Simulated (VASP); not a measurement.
# Br (R-3m) in VASP: further runs, part 2 of 2

VASP 6.6.1. Earlier steps stand in the parts before.

## 3. Relaxation of cell and atoms, PBEsol

INCAR reads:

```
SYSTEM = Br
PREC     = Accurate       ! precision mode
ENCUT    = 500            ! plane-wave cutoff, eV
EDIFF    = 1E-7           ! SCF threshold, eV
ISMEAR   = 0              ! smearing method
SIGMA    = 0.1            ! smearing width, eV
LREAL    = .False.        ! projectors in reciprocal space
LASPH    = .True.         ! aspherical terms in the spheres
NELM     = 120            ! most SCF steps
ALGO     = Normal         ! electronic algorithm
ISIF     = 3              ! what is computed and relaxed
LWAVE    = .False.        ! write WAVECAR
LCHARG   = .False.        ! write CHGCAR
GGA      = PS             ! functional
IBRION   = 2              ! ionic algorithm
NSW      = 90             ! ionic steps
EDIFFG   = -0.04          ! ionic threshold
GGA_COMPAT= .False.      
NELMIN   = 4
```

KPOINTS reads:

```
Automatic mesh
0
Gamma
  6 6 6
  0 0 0
```

POSCAR reads:

```
Br
1.0
    1.8957330158      1.0945019670      2.4480152849
   -1.8957330158      1.0945019670      2.4480152849
    0.0000000000     -2.1890039340      2.4480152849
Br
1
Direct
    0.0000000000      0.0000000000      0.0000000000
```

Potentials or basis: VASP PAW PBE potentials, release 64 (Br).

The run is started by

```sh
$ cat potpaw_PBE.64/Br/POTCAR > POTCAR
$ mpirun -np 1 vasp_std > vasp.out
```

It took 58 s on 1 thread of Intel Xeon 8481C, shared host; peak memory 0.14 GiB.

Results (log left out):

```yaml
Free_energy: -1.5490 eV
Relaxed_volume: 26.96 Å³/atom
Relaxed_cell: a = 3.004 Å, b = 3.004 Å, c = 3.004 Å, α = 86.63°, β = 86.63°, γ = 86.63°
Space_group_after_relaxing_to_0.1_Å: R-3m (No. 166)
Energy_gained_by_relaxing: 244.6 meV/atom
Ionic_steps: 13
Pressure_after_relaxing: 0.0 GPa
Band_gap_on_the_k_mesh: zero (an odd number of electrons rules out a gap without spin polarisation)
```

Stress tensor (GPa, compression positive):
```
 0.02  0.00  0.00
 0.00  0.02  0.00
 0.00  0.00 -0.09
```

The path:
```csv
step,energy change (eV),largest force (eV/Å),pressure (GPa),volume (Å³)
1,0.0000,0.0000,-5.13,30.48
2,-0.1794,0.0000,-1.85,26.31
3,-0.2026,0.0000,0.56,24.98
4,-0.2039,0.0000,1.48,24.59
5,-0.2038,0.0000,1.19,24.70
6,-0.2186,0.0000,0.74,25.20
7,-0.2365,0.0000,-0.11,26.31
8,-0.2379,0.0000,-1.68,28.25
9,-0.2411,0.0000,-0.79,27.22
10,-0.2429,0.0000,0.66,26.43
11,-0.2433,0.0000,0.20,26.66
12,-0.2438,0.0000,0.16,26.74
13,-0.2446,0.0000,-0.02,26.96
```

Final structure:
```cif
data_structure
_symmetry_space_group_name_H-M 'P 1'
_symmetry_Int_Tables_number 1
_cell_length_a 3.0035
_cell_length_b 3.0035
_cell_length_c 3.0035
_cell_angle_alpha 86.633
_cell_angle_beta 86.633
_cell_angle_gamma 86.633
_cell_volume 26.96
loop_
_atom_site_label
_atom_site_type_symbol
_atom_site_fract_x
_atom_site_fract_y
_atom_site_fract_z
_atom_site_occupancy
Br1 Br 0.00000 0.00000 0.00000 1
```

Levels at points of the mesh, in eV from the Fermi level:
```tsv
k point	band 1	band 2	band 3	band 4	band 5	band 6	band 7
(0.00, 0.00, 0.00)	-16.09	-0.06	-0.06	0.25	6.58	8.80	8.80
(0.50, 0.00, 0.00)	-14.97	-5.52	0.69	0.87	9.90	10.39	11.92
(0.50, 0.50, 0.00)	-13.93	-4.48	-4.04	1.43	4.85	11.96	15.43
(0.50, 0.50, 0.50)	-12.93	-3.63	-2.99	-2.99	6.70	7.64	7.64
```

Caveat: the PAW data sets were made with another functional, which shifts forces and pressure a little; an odd number of electrons without spin polarisation forces a metal; a magnetic or distorted state may lie lower.

## 4. Single point, PBEsol

INCAR reads:

```
SYSTEM = Br
PREC = Accurate
ENCUT = 500
EDIFF = 1E-6
ISMEAR = 0
SIGMA = 0.1
LREAL = .FALSE.
LASPH = .TRUE.
NELM = 120
ALGO = Normal
ISIF = 2
LWAVE = .FALSE.
LCHARG = .FALSE.
GGA = PS
NBANDS = 10
GGA_COMPAT = .FALSE.
```

KPOINTS reads:

```
regular mesh
0
G
  6 6 6
  0 0 0
```

POSCAR reads:

```
Br
1.0
    2.0511002859      1.1842033022      1.8490273817
   -2.0511002859      1.1842033022      1.8490273817
    0.0000000000     -2.3684066043      1.8490273817
Br
1
Direct
    0.0000000000      0.0000000000      0.0000000000
```

Potentials or basis: VASP PAW PBE potentials, release 64 (Br).

The run is started by

```sh
$ cat potpaw_PBE.64/Br/POTCAR > POTCAR
$ mpirun -np 1 vasp_std > vasp.out
```

OUTCAR:

```text
SYSTEM = Br
   PREC = Accurate
   ENCUT = 500
   EDIFF = 1E-6
   ISMEAR = 0
   LREAL = .FALSE.
   LASPH = .TRUE.
   NELM = 120
   ISIF = 2
   GGA = PS

 ion  position               nearest neighbor table
   1  0.000  0.000  0.000-

  LATTYP: Found a trigonal (rhomboedric) cell.
 ALAT       =     3.0047049942
 COS(alpha) =     0.0680339150

  Lattice vectors:

 A1 = (   2.0511002859,   1.1842033022,   1.8490273817)
 A2 = (  -2.0511002859,   1.1842033022,   1.8490273817)
[... 493 lines left out ...]

 [... further k-points ...]

------------------------ aborting loop because EDIFF is reached ----------------------------------------

  FORCE on cell =-STRESS in cart. coord.  units (eV):
  Direction    XX          YY          ZZ          XY          YZ          ZX
  --------------------------------------------------------------------------------------
  -------------------------------------------------------------------------------------
  Total        0.0063263      0.0063263     -0.0314375      0.0000000     -0.0000000      0.0000000
  in kB        0.3761407      0.3761407     -1.8691784      0.0000000     -0.0000000      0.0000000
  external PRESSURE =      -0.3722990 kB  Pullay stress =       0.0000000 kB

 VOLUME and BASIS-vectors are now :
 -----------------------------------------------------------------------------
  energy-cutoff  :      500.00
  volume of cell :       26.95
      direct lattice vectors                 reciprocal lattice vectors
     2.051100286  1.184203302  1.849027382     0.243771601  0.140741599  0.180274958
    -2.051100286  1.184203302  1.849027382    -0.243771601  0.140741599  0.180274958
     0.000000000 -2.368406604  1.849027382     0.000000000 -0.281483199  0.180274958

 POSITION                                       TOTAL-FORCE (eV/Angst)
 -----------------------------------------------------------------------------------
      0.00000      0.00000      0.00000         0.000000      0.000000      0.000000
 -----------------------------------------------------------------------------------
    total drift:                               -0.000000     -0.000000      0.000000

  FREE ENERGIE OF THE ION-ELECTRON SYSTEM (eV)
  ---------------------------------------------------
  free  energy   TOTEN  =        -1.5488984994 eV

  energy  without entropy=       -1.5464475156  energy(sigma->0) =       -1.54767301
```

OSZICAR:

```text
N       E                     dE             d eps       ncg     rms          rms(c)
DAV:   1     0.192766766384E+02    0.19277E+02   -0.28236E+03   640   0.518E+02
DAV:   2    -0.773464760192E+00   -0.20050E+02   -0.19299E+02   840   0.939E+01
DAV:   3    -0.154551812743E+01   -0.77205E+00   -0.76815E+00   764   0.170E+01
DAV:   4    -0.154780044751E+01   -0.22823E-02   -0.22819E-02   764   0.114E+00
DAV:   5    -0.154780708535E+01   -0.66378E-05   -0.66379E-05   780   0.600E-02    0.689E+00
DAV:   6    -0.154820597366E+01   -0.39889E-03   -0.13723E-03   708   0.208E-01    0.420E+00
DAV:   7    -0.154892535125E+01   -0.71938E-03   -0.22688E-03   694   0.277E-01    0.532E-02
DAV:   8    -0.154889528217E+01    0.30069E-04   -0.12622E-04   706   0.584E-02    0.101E-02
DAV:   9    -0.154889766989E+01   -0.23877E-05   -0.57597E-06   782   0.143E-02    0.477E-03
DAV:  10    -0.154889849937E+01   -0.82948E-06   -0.10545E-06   688   0.542E-03
   1 F= -.15488985E+01 E0= -.15476730E+01  d E =-.245098E-02
```

Run time: 5.1 s. Hardware: 1 thread of Intel Xeon (Emerald Rapids), shared host; peak memory 0.14 GiB.

Results:

| Quantity | Value |
| --- | --- |
| Free energy | -1.5489 eV |
| Pressure | 0.0 GPa |
| Band gap on the k mesh | zero (an odd number of electrons rules out a gap without spin polarisation) |

Stress tensor (GPa, compression positive):
```
 0.04  0.00  0.00
 0.00  0.04  0.00
 0.00  0.00 -0.19
```

Caveat: the PAW data sets were made with another functional, which shifts forces and pressure a little; an odd number of electrons without spin polarisation forces a metal; a magnetic or distorted state may lie lower.

## 5. Summary

```csv
task,cell,gap on the mesh (eV),pressure (GPa)
single point,"a = 4.754 Å, angles 54.5°, 2 atoms, atomic positions A",none,-1.4
relaxation of cell and atoms,"relaxed from a = 3.284 Å, angles 70.5°, 1 atom, atomic positions B",none,0.0
single point,"a = 3.005 Å, angles 86.1°, 1 atom, atomic positions B",none,0.0
```

Alike in all rows: level PBEsol; potentials or basis VASP PAW PBE potentials, release 64 (Br); no spin polarisation; k mesh 6 × 6 × 6; cutoff (eV) 500; smearing gaussian 0.1 eV.

Caveats: the PAW data sets were made with another functional, which shifts forces and pressure a little; an odd number of electrons without spin polarisation forces a metal (at least some runs); a magnetic or distorted state may lie lower (at least some runs).

Total energies depend on the potentials used, so only differences within one code and one set of settings carry meaning.
